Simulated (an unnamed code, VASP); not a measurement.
**Two plane-wave programs on Si12O23**

```
Si O
1.0
    10.04164    0.00000    0.00000
    -5.02082    8.69631    0.00000
     0.00000    0.00000   11.01855
Si O
24 46
Direct
  0.99032 0.23736 0.16830
  0.25142 0.24919 0.00074
  0.24646 0.02284 0.35025
  0.00206 0.23351 0.65513
  0.25481 0.24695 0.47047
  0.24278 0.99101 0.83186
  0.01823 0.77129 0.17164
  0.26279 0.75346 0.00066
  0.24676 0.46311 0.34852
  0.99649 0.73134 0.66587
  0.25677 0.74672 0.50122
  0.23983 0.49562 0.83211
  0.50735 0.24957 0.17000
  0.75840 0.26695 0.00161
  0.72990 0.99352 0.33268
  0.49026 0.24623 0.65929
  0.75229 0.25724 0.49684
  0.75222 0.00937 0.83453
  0.49526 0.71922 0.17505
  0.76108 0.76314 0.00258
  0.75625 0.51692 0.33350
  0.50397 0.75325 0.67129
  0.76174 0.76514 0.50271
  0.72966 0.50151 0.83143
  0.08187 0.35814 0.27775
  0.10746 0.20247 0.09170
  0.40362 0.28542 0.07737
  0.40145 0.11518 0.26584
  0.09548 0.37379 0.75050
  0.29097 0.40392 0.92565
  0.11349 0.19750 0.56974
  0.20470 0.10540 0.90952
  0.41130 0.30096 0.55454
  0.36441 0.08677 0.72426
  0.10042 0.92581 0.25698
  0.26982 0.89269 0.42492
  0.14075 0.73444 0.10536
  0.22678 0.59421 0.42431
  0.41146 0.76638 0.07049
  0.37987 0.55733 0.24434
  0.08311 0.86098 0.77030
  0.31103 0.90842 0.92053
  0.11478 0.69071 0.59702
  0.19210 0.60496 0.90900
  0.41796 0.80782 0.57484
  0.38250 0.59731 0.74133
  0.61689 0.40728 0.24336
  0.79405 0.41649 0.42825
  0.61074 0.19494 0.09329
  0.69584 0.11841 0.39826
  0.91320 0.31002 0.07904
  0.85698 0.07545 0.22537
  0.57043 0.37846 0.76385
  0.77895 0.42213 0.93801
  0.61579 0.21237 0.59504
  0.73062 0.14478 0.89467
  0.90492 0.28294 0.56693
  0.88957 0.07921 0.73329
  0.57008 0.85714 0.27560
  0.79780 0.92223 0.43224
  0.62952 0.70131 0.10761
  0.70309 0.62363 0.40652
  0.92055 0.79595 0.06558
  0.91137 0.62346 0.25639
  0.59136 0.89079 0.76902
  0.79165 0.92366 0.94197
  0.62565 0.71735 0.60202
  0.70656 0.63485 0.89489
  0.91999 0.79593 0.56819
  0.86438 0.57420 0.72898
```

Alike in both runs: task single point; functional r2SCAN; k mesh 1 × 1 × 1; occupations fermi-dirac, width 0.01 eV; no spin polarisation.

```csv
,VASP,unnamed code
version,VASP 6.6.1,unnamed code
potentials or method,"VASP PAW PBE potentials, release 64 (Si, O)",plane-wave PAW DFT
plane-wave cutoff (eV),580,500
valence electrons in the cell,372,372
```

```tsv
	VASP	unnamed code	unnamed code less VASP
gap on the k mesh at the Fermi level (eV)	4.23	4.23	+0.001
rms of the force components (eV/Å)	0.128	0.125	-0.0031
```

VASP's potentials were made for PBE, not for r2SCAN.

The k mesh is coarse, so the values compare programs but aren't converged.

Run times:

|  | VASP | unnamed code |
| --- | --- | --- |
| wall time | not given | 5 s |
| run on | 1 core | 8 threads |
| processor | virtual AMD Turin | Intel Xeon Platinum 8488C (Sapphire Rapids) |
| launch command | `mpirun -np 1 vasp_gam > vasp.out` | `dft run input.yaml --threads 8 --pin off --max-ram 19783MiB --backend cpu --events-out ev --progress --plain --runs-dir out` |

Each run was timed once on a shared host, so it is rough. A run may also have computed things that aren't shown. The unnamed code was a development build.
